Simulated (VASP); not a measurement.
# SnO2 (P1) in VASP: single point with PBE

Aim: the single point of SnO2 with PBE.

Everything below comes from runs of VASP 6.6.1. Logs are shortened: lines on timing, memory, paths and dates and some standing lists are left out, and cuts for length are marked.

## 1. The cell of the first run

The typed cell holds 3 atoms: a = 5.261 Å, b = 5.261 Å, c = 5.261 Å, α = 35.80°, β = 35.80°, γ = 35.80°.

## 2. Single point, PBE (atoms displaced along several vibrational modes)

INCAR reads:

```
ALGO = Normal ; EDIFF = 1E-6
ENCUT = 520 ; GGA = PE
ISIF = 2 ; ISMEAR = 0
LASPH = T ; LCHARG = T
LELF = T ; LREAL = F
LVHAR = T ; LWAVE = F
NBANDS = 20 ; NELM = 80
PREC = Accurate ; SIGMA = 0.05
```

KPOINTS reads:

```
k-points
0
Gamma
  12 12 12
```

POSCAR reads:

```
SnO2
1.0
    1.6167660720      0.9334403269      4.9182553763
   -1.6167660720      0.9334403269      4.9182553763
    0.0000000000     -1.8668806537      4.9182553763
Sn O
1 2
Direct
    0.5089551556      0.5024030499      0.4886417945
    0.2016597690      0.2259675528      0.2770207008
    0.7318944206      0.7562022044      0.8072553524
```

Potentials or basis: VASP PAW PBE potentials, release 64 (Sn_d, O).

The run is started by

```
cat potpaw_PBE.64/Sn_d/POTCAR potpaw_PBE.64/O/POTCAR > POTCAR
mpirun -np 1 vasp_std > vasp.out
```

OUTCAR:

```text
EDIFF = 1E-6
   ENCUT = 520
   GGA = PE
   ISIF = 2
   ISMEAR = 0
   LASPH = T
   LREAL = F
   NELM = 80
   PREC = Accurate

 ion  position               nearest neighbor table
   1  0.509  0.502  0.489-   3 1.99   2 2.02   2 2.10   3 2.15   3 2.23   2 2.25
   2  0.202  0.226  0.277-   1 2.02   1 2.10   1 2.25
   3  0.732  0.756  0.807-   1 1.99   1 2.15   1 2.23

  LATTYP: Found a trigonal (rhomboedric) cell.
 ALAT       =     5.2606538873
 COS(alpha) =     0.8110943660

  Lattice vectors:

 A1 = (   1.6167660720,   0.9334403269,   4.9182553763)
 A2 = (  -1.6167660720,   0.9334403269,   4.9182553763)
 A3 = (   0.0000000000,  -1.8668806537,   4.9182553763)

Analysis of symmetry for initial positions (statically):
=====================================================================
 Subroutine PRICEL returns:
 Original cell was already a primitive cell.

 Routine SETGRP: Setting up the symmetry group for a
 trigonal (rhombohedral) supercell.

 Subroutine GETGRP returns: Found  1 space group operations
 (whereof  1 operations were pure point group operations)
 out of a pool of 12 trial point group operations.

The static configuration has the point symmetry C_1 .

Analysis of symmetry for dynamics (positions and initial velocities):
=====================================================================
 Subroutine PRICEL returns:
 Original cell was already a primitive cell.

 Routine SETGRP: Setting up the symmetry group for a
 trigonal (rhombohedral) supercell.

 Subroutine GETGRP returns: Found  1 space group operations
 (whereof  1 operations were pure point group operations)
 out of a pool of 12 trial point group operations.

The dynamic configuration has the point symmetry C_1 .

 Subroutine INISYM returns: Found  1 space group operations
 (whereof  1 operations are pure point group operations),
 and found     1 'primitive' translations

----------------------------------------------------------------------------------------

                                     Primitive cell

  volume of cell :      44.5344

  direct lattice vectors                    reciprocal lattice vectors
     1.616766072  0.933440327  4.918255376     0.309259335  0.178550960  0.067774710
    -1.616766072  0.933440327  4.918255376    -0.309259335  0.178550960  0.067774710
     0.000000000 -1.866880654  4.918255376     0.000000000 -0.357101920  0.067774710

  length of vectors
[... 83 lines left out ...]
   NELM   =     80;   NELMIN=  2; NELMDL= -5     # of ELM steps
   EDIFF  = 0.1E-05   stopping-criterion for ELM
   LREAL  =      F    real-space projection
   EDIFFG = 0.1E-04   stopping-criterion for IOM
   NSW    =      0    number of steps for IOM
   IBRION =     -1    ionic relax: 0-MD 1-quasi-New 2-CG
   NFREE  =      0    steps in history (QN), initial steepest desc. (CG)
   ISIF   =      2    stress and relaxation
   ISYM   =      2    0-nonsym 1-usesym 2-fastsym
   POTIM  = 0.5000    time-step for ionic-motion
   TEBEG  =    0.0;   TEEND  =   0.0 temperature during run
   PSTRESS=    0.0 pullay stress
   NELECT =      26.0000    total number of electrons
   NUPDOWN=      -1.0000    fix difference up-down
   EMIN   =  10.00;   EMAX   =-10.00  energy-range for DOS
   EFERMI =   0.00;   METHOD = LEGACY
   ISMEAR =     0;   SIGMA  =   0.05  broadening in eV -4-tet -1-fermi 0-gaus
   EFERMI_NEDOS =   21; number of points for ismear=-14 and -15
   IALGO  =     38    algorithm
   IMIX   =      4    mixing-type and parameters
     AMIX     =   0.40;   BMIX     =  1.00
     AMIX_MAG =   1.60;   BMIX_MAG =  1.00
  volume/ion in A,a.u.               =      14.84       100.18
  Fermi-wavevector in a.u.,A,eV,Ry     =   1.368256  2.585628 25.471788  1.872124
  Thomas-Fermi vector in A             =   2.494236
   LORBIT       =      0    0 simple, 1 ext, 2 COOP (PROOUT), +10 PAW based schemes
   GGA     = PE    functional components
   LHFCALC =     F    Hartree Fock is set to
   AEXX    =    0.0000 exact exchange contribution
   IVDW    =     0    specifies the selected vdW correction
   LEPSILON=     F    determine dielectric tensor
   LRPA    =     F    only Hartree local field effects (RPA)
 non-spin polarized calculation
 Gauss-broadening in eV      SIGMA  =   0.05
  energy-cutoff  :      520.00
  volume of cell :       44.53
 maximum number of plane-waves:      1218
   NGX = 19   NGY = 19   NGZ = 19

 number of electron      26.0000001 magnetization

 Free energy of the ion-electron system (eV)
  ---------------------------------------------------
  ext. energy  EPLUGINS =         0.00000000
  ---------------------------------------------------
  free energy    TOTEN  =       -18.02346764 eV

  energy without entropy =      -18.02346764  energy(sigma->0) =      -18.02346764

 E-fermi :   3.3082     XC(G=0):  -9.8083

 val. band max:        2.9853510437   @ k =   0.2500   0.0833  -0.1667
 cond. band min:       4.9718937171   @ k =   0.0000   0.0000   0.0000
 fundamental gap:      1.9865426734
 Fermi energy:         3.3081937970

 k-point     1 :       0.0000    0.0000    0.0000
  band No.  band energies     occupation
      1     -16.9862      2.00000
      2     -16.8856      2.00000
      3     -16.7690      2.00000
      4     -16.5998      2.00000
      5     -16.5840      2.00000
      6     -14.9605      2.00000
[... 541 lines left out ...]
     19      17.6182      0.00000
     20      19.9954      0.00000

 [... further k-points ...]

------------------------ aborting loop because EDIFF is reached ----------------------------------------

  FORCE on cell =-STRESS in cart. coord.  units (eV):
  Direction    XX          YY          ZZ          XY          YZ          ZX
  --------------------------------------------------------------------------------------
  -------------------------------------------------------------------------------------
  Total        0.6742363      1.2173556      0.6616424      0.1894736     -0.5605495      0.4160959
  in kB       24.2564151     43.7957515     23.8033375      6.8165287    -20.1664041     14.9695229
  external PRESSURE =      30.6185014 kB  Pullay stress =       0.0000000 kB

 VOLUME and BASIS-vectors are now :
 -----------------------------------------------------------------------------
  energy-cutoff  :      520.00
  volume of cell :       44.53
      direct lattice vectors                 reciprocal lattice vectors
     1.616766072  0.933440327  4.918255376     0.309259335  0.178550960  0.067774710
    -1.616766072  0.933440327  4.918255376    -0.309259335  0.178550960  0.067774710
     0.000000000 -1.866880654  4.918255376     0.000000000 -0.357101920  0.067774710

 POSITION                                       TOTAL-FORCE (eV/Angst)
 -----------------------------------------------------------------------------------
      0.01059      0.03181      7.37738        -0.728809     -2.191522      0.066386
     -0.03930     -0.11800      3.46564         0.571747      0.816466      0.320033
     -0.03930     -0.11800     11.28913         0.157062      1.375056     -0.386419
 -----------------------------------------------------------------------------------
    total drift:                               -0.000035     -0.000046      0.000090

  FREE ENERGIE OF THE ION-ELECTRON SYSTEM (eV)
  ---------------------------------------------------
  free  energy   TOTEN  =       -18.0234676425 eV

  energy  without entropy=      -18.0234676425  energy(sigma->0) =      -18.02346764
```

OSZICAR:

```text
N       E                     dE             d eps       ncg     rms          rms(c)
DAV:   1     0.260797041671E+03    0.26080E+03   -0.13998E+04 36788   0.189E+03
DAV:   2     0.880683298080E+01   -0.25199E+03   -0.23862E+03 37924   0.493E+02
DAV:   3    -0.201868447353E+02   -0.28994E+02   -0.28699E+02 40692   0.143E+02
DAV:   4    -0.210253715607E+02   -0.83853E+00   -0.83777E+00 38424   0.264E+01
DAV:   5    -0.210425875079E+02   -0.17216E-01   -0.17215E-01 42024   0.397E+00    0.109E+01
DAV:   6    -0.180372667744E+02    0.30053E+01   -0.11858E+01 54528   0.586E+01    0.445E+00
DAV:   7    -0.180401298094E+02   -0.28630E-02   -0.73730E-01 35344   0.698E+00    0.216E+00
DAV:   8    -0.180240073941E+02    0.16122E-01   -0.76980E-02 36800   0.282E+00    0.506E-01
DAV:   9    -0.180228089402E+02    0.11985E-02   -0.12398E-02 49240   0.169E+00    0.980E-02
DAV:  10    -0.180234367458E+02   -0.62781E-03   -0.20897E-03 36272   0.384E-01    0.330E-02
DAV:  11    -0.180234640907E+02   -0.27345E-04   -0.63466E-05 51084   0.819E-02    0.210E-02
DAV:  12    -0.180234674405E+02   -0.33498E-05   -0.59639E-06 36260   0.201E-02    0.994E-03
DAV:  13    -0.180234676425E+02   -0.20205E-06   -0.25721E-06 29828   0.167E-02
   1 F= -.18023468E+02 E0= -.18023468E+02  d E =-.908347E-22
```

stdout:

```text
POSCAR found type information on POSCAR SnO
 POSCAR found :  2 types and       3 ions
 scaLAPACK will be used
 LDA part: xc-table for (Slater+PW92), standard interpolation
 POSCAR, INCAR and KPOINTS ok, starting setup
 FFT: planning ... GRIDC
 FFT: planning ... GRID_SOFT
 FFT: planning ... GRID
 WAVECAR not read
 entering main loop
```

Wall time 38 min (1 thread of Intel Xeon 8259CL, shared host); peak memory 0.8 GiB.

Results:

```yaml
Free_energy: -18.0235 eV
Pressure: 3.1 GPa
Largest_force: 2.310 eV/Å
Band_gap_on_the_k_mesh: 1.99 eV (least direct gap 2.15 eV)
```

Forces in eV/Å, atoms in the order of the input:
```
Sn  -0.729 -2.192  0.066
O    0.572  0.816  0.320
O    0.157  1.375 -0.386
```

Caveat: the cell differs from its parent crystal (atoms displaced along several vibrational modes); the cell stands under pressure; spin-orbit coupling is left out, which moves the levels of the heavy elements; forces of over 1 eV/Å act on the atoms, so gaps and moduli don't describe the material at rest. A k mesh can miss the band edges.
